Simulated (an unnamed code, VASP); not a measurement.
InSe2 in VASP and in the unnamed code

The input INCAR:

```
PREC = Accurate
ENCUT = 520
EDIFF = 1E-6
ISMEAR = 0
SIGMA = 0.15
LREAL = False
LASPH = True
NELM = 100
ALGO = Normal
ISIF = 2
LWAVE = False
LCHARG = True
GGA = PE
LELF = True
LVHAR = True
NBANDS = 34
```

The input KPOINTS:

```
Automatic mesh
0
Gamma
  10 10 4
```

Contents of POSCAR:

```
InSe2
1.0
    3.8873932744      0.0000000000      0.0000000000
    0.0000000000      3.8873932744      0.0000000000
    0.0000000000      0.0000000000      9.7325349658
In Se
2 4
Direct
    0.0000000000      0.5000000000      0.7035851614
    0.5000000000      0.0000000000      0.2964148386
    0.0000000000      0.5000000000      0.3657877562
    0.5000000000      0.0000000000      0.6342122438
    0.0000000000      0.0000000000      0.0000000000
    0.5000000000      0.5000000000      0.0000000000
```

Input for the unnamed code:

```yaml
crystal:
  lattice:
    - [3.8873932744, 0.0, 0.0]
    - [0.0, 3.8873932744, 0.0]
    - [0.0, 0.0, 9.7325349658]
  atoms:
    - { symbol: In, position: [0.0, 0.5, 0.7035851614] }
    - { symbol: In, position: [0.5, 0.0, 0.2964148386] }
    - { symbol: Se, position: [0.0, 0.5, 0.3657877562] }
    - { symbol: Se, position: [0.5, 0.0, 0.6342122438] }
    - { symbol: Se, position: [0.0, 0.0, 0.0] }
    - { symbol: Se, position: [0.5, 0.5, 0.0] }
basis:
  ecutwfc: 420
kpoints:
  mp_grid: { grid: [10, 10, 4] }
hamiltonian:
  xc: pbe
scf:
  occupations: { method: gaussian, width: 0.15 }
output:
  forces: true
  stress: true
  eigenvalues: true
```

Alike in both runs: task single point; functional PBE; k mesh 10 × 10 × 4; occupations gaussian, width 0.15 eV; no spin polarisation.

|  | VASP | unnamed code |
| --- | --- | --- |
| version | VASP 6.6.1 | unnamed code |
| potentials or method | VASP PAW PBE potentials, release 64 (In_d, Se) | scalar-relativistic, plane waves, PAW |
| plane-wave cutoff (eV) | 520 | 420 |
| valence electrons in the cell | 50 | 90 |

```tsv
	VASP	unnamed code	unnamed code less VASP
gap on the k mesh at the Fermi level (eV)	none	none	-
pressure (GPa)	0.0	0.0	-0.03
```

A gap of «none» marks a metal or a gap that the smearing closes. The functional is the same, so the differences come from potentials, cutoffs and numerics. VASP's potentials hold 50 valence electrons a cell and the unnamed code's 90, so a difference there can come from the potentials and not from the codes.

Cost of the runs:

|  | VASP | unnamed code |
| --- | --- | --- |
| wall time | not given | 7.6 s |
| run on | 1 core | 2 threads |
| processor | Intel Xeon Platinum 8259CL (Skylake/Cascade Lake) | Intel Xeon 6975P-C (Granite Rapids) |
| launch command | `mpirun -np 1 vasp_std > vasp.out` | `dft run input.yaml --threads 2 --pin off --max-ram 5120MiB --backend cpu --events-out ev --progress --plain --runs-dir out` |

Each time is that of a single run on a host shared with other jobs, which can slow it. A time includes anything else that the run computed. The unnamed code was a development build.
